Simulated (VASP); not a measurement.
# LiSn2 in VASP: further runs, part 2 of 3

VASP 6.6.1. Earlier steps stand in the parts before.

## 3. Single point, PBE

This run uses another cell than the first one, of 24.92 Å³/atom.

Contents of INCAR:

```
SYSTEM = LiSn2
PREC = Accurate
ENCUT = 520
EDIFF = 1E-6
ISMEAR = 0
SIGMA = 0.1
LREAL = .False.
LASPH = .True.
NELM = 60
ALGO = Fast
ISIF = 2
LWAVE = .False.
LCHARG = .False.
GGA = PE
NBANDS = 40
```

Contents of KPOINTS:

```
regular mesh
0
Gamma
  4 6 2
  0 0 0
```

Contents of POSCAR:

```
LiSn2
1.0
    4.9250735038      0.0000000000      0.0000000000
    0.0000000000      3.2290794572      0.0000000000
   -3.3841993486      0.0000000000      9.4001006734
Li Sn
2 4
Direct
    0.5000000000      0.9961088823      0.7500000000
    0.5000000000      0.0038911177      0.2500000000
    0.8234319955      0.4918426139      0.0879787036
    0.8234319955      0.5081573861      0.5879787036
    0.1765680045      0.5081573861      0.9120212964
    0.1765680045      0.4918426139      0.4120212964
```

Potentials or basis: VASP PAW PBE potentials, release 64 (Li_sv, Sn_d).

On the command line:

```bash
> cat potpaw_PBE.64/Li_sv/POTCAR potpaw_PBE.64/Sn_d/POTCAR > POTCAR
> mpirun -np 1 vasp_std > vasp.out
```

OUTCAR:

```text
SYSTEM = LiSn2
   PREC = Accurate
   ENCUT = 520
   EDIFF = 1E-6
   ISMEAR = 0
   LREAL = .False.
   LASPH = .True.
   NELM = 60
   ISIF = 2
   GGA = PE

 ion  position               nearest neighbor table
   1  0.500  0.996  0.750-   4 3.06   5 3.06   4 3.10   5 3.10
   2  0.500  0.004  0.250-   3 3.06   6 3.06   3 3.10   6 3.10
   3  0.823  0.492  0.088-   5 2.86   2 3.06   5 3.07   2 3.10   6 3.11
   4  0.823  0.508  0.588-   6 2.86   1 3.06   6 3.07   1 3.10   5 3.11
   5  0.177  0.508  0.912-   3 2.86   1 3.06   3 3.07   1 3.10   4 3.11
   6  0.177  0.492  0.412-   4 2.86   2 3.06   4 3.07   2 3.10   3 3.11

  LATTYP: Found a simple monoclinic cell.
 ALAT       =     4.9250735038
 B/A-ratio  =     0.6556408660
 C/A-ratio  =     1.9340938467
 COS(beta)  =    -0.1617621502

  Lattice vectors:

 A1 = (   4.9250735038,   0.0000000000,   0.0000000000)
 A2 = (   0.0000000000,  -3.2290794572,   0.0000000000)
 A3 = (  -1.5408741552,   0.0000000000,  -9.4001006734)

Analysis of symmetry for initial positions (statically):
=====================================================================
 Subroutine PRICEL returns:
 Original cell was already a primitive cell.

 Routine SETGRP: Setting up the symmetry group for a
 simple monoclinic supercell.

 Subroutine GETGRP returns: Found  4 space group operations
 (whereof  2 operations were pure point group operations)
 out of a pool of  4 trial point group operations.

The static configuration has the point symmetry S_2 .
 The point group associated with its full space group is C_2h.

Analysis of symmetry for dynamics (positions and initial velocities):
=====================================================================
 Subroutine PRICEL returns:
 Original cell was already a primitive cell.

 Routine SETGRP: Setting up the symmetry group for a
 simple monoclinic supercell.

 Subroutine GETGRP returns: Found  4 space group operations
 (whereof  2 operations were pure point group operations)
 out of a pool of  4 trial point group operations.

The dynamic configuration has the point symmetry S_2 .
 The point group associated with its full space group is C_2h.

 Subroutine INISYM returns: Found  4 space group operations
 (whereof  2 operations are pure point group operations),
 and found     1 'primitive' translations

----------------------------------------------------------------------------------------

                                     Primitive cell

  volume of cell :     149.4941

  direct lattice vectors                    reciprocal lattice vectors
     4.925073504  0.000000000  0.000000000     0.203042655  0.000000000  0.073098879
     0.000000000  3.229079457  0.000000000     0.000000000  0.309685783  0.000000000
    -3.384199349  0.000000000  9.400100673     0.000000000  0.000000000  0.106381839

  length of vectors
     4.925073504  3.229079457  9.990730599     0.215800292  0.309685783  0.106381839

  position of ions in fractional coordinates (direct lattice)
[... 37 lines left out ...]
 Subroutine IBZKPT returns following result:
 ===========================================

 Found     24 irreducible k-points:

 Following reciprocal coordinates:
            Coordinates               Weight
  0.000000  0.000000  0.000000      1.000000
  0.250000  0.000000 -0.000000      2.000000
  0.500000  0.000000 -0.000000      1.000000
  0.000000  0.166667  0.000000      2.000000
  0.250000  0.166667 -0.000000      4.000000
  0.500000  0.166667 -0.000000      2.000000
[... 16 lines left out ...]
  0.250000  0.500000  0.500000      2.000000
  0.500000  0.500000  0.500000      1.000000
   k-points           NKPTS =     24   k-points in BZ     NKDIM =     24   number of bands    NBANDS=     40
   number of dos      NEDOS =    301   number of ions     NIONS =      6
   total plane-waves  NPLWV =  76800
   dimension x,y,z NGX =    40 NGY =   24 NGZ =   80
   dimension x,y,z NGXF=    80 NGYF=   48 NGZF=  160
   ions per type =               2   4
   NGX,Y,Z   is equivalent  to a cutoff of  13.50, 12.36, 13.31 a.u.
   NGXF,Y,Z  is equivalent  to a cutoff of  27.00, 24.71, 26.62 a.u.
 SYSTEM =  LiSn2
   PREC   = accura    normal or accurate (medium, high low for compatibility)
   ISTART =      0    job   : 0-new  1-cont  2-samecut
   ICHARG =      2    charge: 1-file 2-atom 10-const
   ISPIN  =      1    spin polarized calculation?
   LNONCOLLINEAR =      F non collinear calculations
   LSORBIT =      F    spin-orbit coupling
   LASPH  =      T    aspherical Exc in radial PAW
   ENCUT  =  520.0 eV  38.22 Ry    6.18 a.u.   9.16  6.00 18.58*2*pi/ulx,y,z
   NELM   =     60;   NELMIN=  2; NELMDL= -5     # of ELM steps
   EDIFF  = 0.1E-05   stopping-criterion for ELM
   LREAL  =      F    real-space projection
   EDIFFG = 0.1E-04   stopping-criterion for IOM
   NSW    =      0    number of steps for IOM
   IBRION =     -1    ionic relax: 0-MD 1-quasi-New 2-CG
   NFREE  =      0    steps in history (QN), initial steepest desc. (CG)
   ISIF   =      2    stress and relaxation
   ISYM   =      2    0-nonsym 1-usesym 2-fastsym
   POTIM  = 0.5000    time-step for ionic-motion
   TEBEG  =    0.0;   TEEND  =   0.0 temperature during run
   PSTRESS=    0.0 pullay stress
   NELECT =      62.0000    total number of electrons
   NUPDOWN=      -1.0000    fix difference up-down
   EMIN   =  10.00;   EMAX   =-10.00  energy-range for DOS
   EFERMI =   0.00;   METHOD = LEGACY
   ISMEAR =     0;   SIGMA  =   0.10  broadening in eV -4-tet -1-fermi 0-gaus
   EFERMI_NEDOS =   21; number of points for ismear=-14 and -15
   IALGO  =     68    algorithm
   IMIX   =      4    mixing-type and parameters
     AMIX     =   0.40;   BMIX     =  1.00
     AMIX_MAG =   1.60;   BMIX_MAG =  1.00
  volume/ion in A,a.u.               =      24.92       168.14
  Fermi-wavevector in a.u.,A,eV,Ry     =   1.220855  2.307081 20.279305  1.490487
  Thomas-Fermi vector in A             =   2.356058
   LORBIT       =      0    0 simple, 1 ext, 2 COOP (PROOUT), +10 PAW based schemes
   GGA     = PE    functional components
   LHFCALC =     F    Hartree Fock is set to
   AEXX    =    0.0000 exact exchange contribution
   IVDW    =     0    specifies the selected vdW correction
   LEPSILON=     F    determine dielectric tensor
   LRPA    =     F    only Hartree local field effects (RPA)
 non-spin polarized calculation
 RMM-DIIS sequential band-by-band and
 Gauss-broadening in eV      SIGMA  =   0.10
  energy-cutoff  :      520.00
  volume of cell :      149.49
 maximum number of plane-waves:      4048
 NGX is ok and might be reduce to    40
   NGX = 19   NGY = 13   NGZ = 37

 number of electron      61.9999989 magnetization

 Free energy of the ion-electron system (eV)
  ---------------------------------------------------
  ext. energy  EPLUGINS =         0.00000000
  ---------------------------------------------------
  free energy    TOTEN  =       -20.30988067 eV

  energy without entropy =      -20.30499274  energy(sigma->0) =      -20.30743671

 E-fermi :   6.0605     XC(G=0):  -9.3879

 val. band max:        6.0055516798   @ k =   0.2500   0.3333   0.5000
 cond. band min:       6.2346490775   @ k =   0.5000   0.3333  -0.0000
 fundamental gap:      0.2290973977
 Fermi energy:         6.0604905018

 k-point     1 :       0.0000    0.0000    0.0000
  band No.  band energies     occupation
      1     -41.2694      2.00000
      2     -41.2694      2.00000
      3     -15.4714      2.00000
      4     -15.4617      2.00000
      5     -15.4366      2.00000
      6     -15.4231      2.00000
[... 1021 lines left out ...]
     39       9.9379      0.00000
     40       9.9379      0.00000

------------------------ aborting loop because EDIFF is reached ----------------------------------------

  FORCE on cell =-STRESS in cart. coord.  units (eV):
  Direction    XX          YY          ZZ          XY          YZ          ZX
  --------------------------------------------------------------------------------------
  -------------------------------------------------------------------------------------
  Total        0.8517774     -1.1037349     -0.4112424      0.0000000      0.0000000     -0.7170011
  in kB        9.1287802    -11.8290914     -4.4074208      0.0000000      0.0000000     -7.6843381
  external PRESSURE =      -2.3692440 kB  Pullay stress =       0.0000000 kB

 VOLUME and BASIS-vectors are now :
 -----------------------------------------------------------------------------
  energy-cutoff  :      520.00
  volume of cell :      149.49
      direct lattice vectors                 reciprocal lattice vectors
     4.925073504  0.000000000  0.000000000     0.203042655  0.000000000  0.073098879
     0.000000000  3.229079457  0.000000000     0.000000000  0.309685783  0.000000000
    -3.384199349  0.000000000  9.400100673     0.000000000  0.000000000  0.106381839

 POSITION                                       TOTAL-FORCE (eV/Angst)
 -----------------------------------------------------------------------------------
     -0.07561      3.21651      7.05008         0.000000      0.021121      0.000000
      1.61649      0.01256      2.35003         0.000000     -0.021121      0.000000
      3.75773      1.58820      0.82701        -0.196483      0.008983      0.196949
      2.06563      1.64088      5.52706        -0.196483     -0.008983      0.196949
     -2.21685      1.64088      8.57309         0.196483     -0.008983     -0.196949
     -0.52475      1.58820      3.87304         0.196483      0.008983     -0.196949
 -----------------------------------------------------------------------------------
    total drift:                               -0.000000     -0.000000      0.000000

  FREE ENERGIE OF THE ION-ELECTRON SYSTEM (eV)
  ---------------------------------------------------
  free  energy   TOTEN  =       -20.3098806728 eV

  energy  without entropy=      -20.3049927377  energy(sigma->0) =      -20.30743671
```

Wall time 10 min (1 thread of Intel Xeon Platinum 8488C (Sapphire Rapids), shared host); peak memory 0.31 GiB.

What came out:

```
Free energy            : -20.3099 eV
Largest force          : 0.278 eV/Å
Band gap on the k mesh : zero (bands 31 and 32 overlap by 4.23 eV)
```

Forces in eV/Å, atoms in the order of the input:
```
Li   0.000  0.021  0.000
Li   0.000 -0.021  0.000
Sn  -0.196  0.009  0.197
Sn  -0.196 -0.009  0.197
Sn   0.196 -0.009 -0.197
Sn   0.196  0.009 -0.197
```

Caveat: the cutoff is under 1.25 times the usual one of these potentials, so pressure, stress and relaxed cells hold a basis-set (Pulay) error; spin-orbit coupling is left out, which moves the levels of the heavy elements.

## 4. Single point, PBE

Contents of INCAR:

```
SYSTEM = LiSn2
PREC = Accurate ; ENCUT = 520
EDIFF = 1E-6 ; ISMEAR = 0
SIGMA = 0.1 ; LREAL = .False.
LASPH = .True. ; NELM = 80
ALGO = Fast ; ISIF = 2
LWAVE = .False. ; LCHARG = .False.
GGA = PE ; NBANDS = 22
```

Contents of KPOINTS:

```
Automatic mesh
0
Gamma
  10 10 14
  0 0 0
```

Contents of POSCAR:

```
LiSn2
1.0
    2.8480321798     -4.1102545677      0.0000000000
    2.8480321798      4.1102545677      0.0000000000
    0.0000000000      0.0000000000      3.1784574625
Li Sn
1 2
Direct
    0.5000000000      0.5000000000      0.0000000000
    0.8203273523      0.1796726477      0.5000000000
    0.1796726477      0.8203273523      0.5000000000
```

On the command line:

```bash
> cat potpaw_PBE.64/Li_sv/POTCAR potpaw_PBE.64/Sn_d/POTCAR > POTCAR
> mpirun -np 1 vasp_std > vasp.out
```

Wall time 13 min (1 thread of Intel Xeon Platinum 8488C (Sapphire Rapids), shared host); peak memory 0.44 GiB.

Results (log left out):

```
Free energy            : -10.0979 eV
Band gap on the k mesh : zero (an odd number of electrons rules out a gap without spin polarisation)
```

Levels at points of the mesh, in eV from the Fermi level:
```tsv
k point	band 13	band 14	band 15	band 16	band 17	band 18
(0.00, 0.00, 0.00)	-5.18	-2.73	-2.13	-0.09	0.06	2.63
(0.50, 0.00, 0.00)	-7.97	-3.24	-1.63	2.03	2.20	5.55
(0.50, 0.50, 0.00)	-7.86	-4.09	-3.29	3.35	5.01	5.28
(0.00, 0.00, 0.50)	-4.44	-2.04	-0.54	-0.35	-0.15	3.01
(0.50, 0.00, 0.50)	-5.36	-3.51	-2.26	-0.85	0.63	3.14
(0.50, 0.50, 0.50)	-5.20	-3.31	-2.13	-1.71	-1.28	2.21
```

Caveat: the cutoff is under 1.25 times the usual one of these potentials, so pressure, stress and relaxed cells hold a basis-set (Pulay) error; spin-orbit coupling is left out, which moves the levels of the heavy elements.

(Part 2 of 3 ends here.)
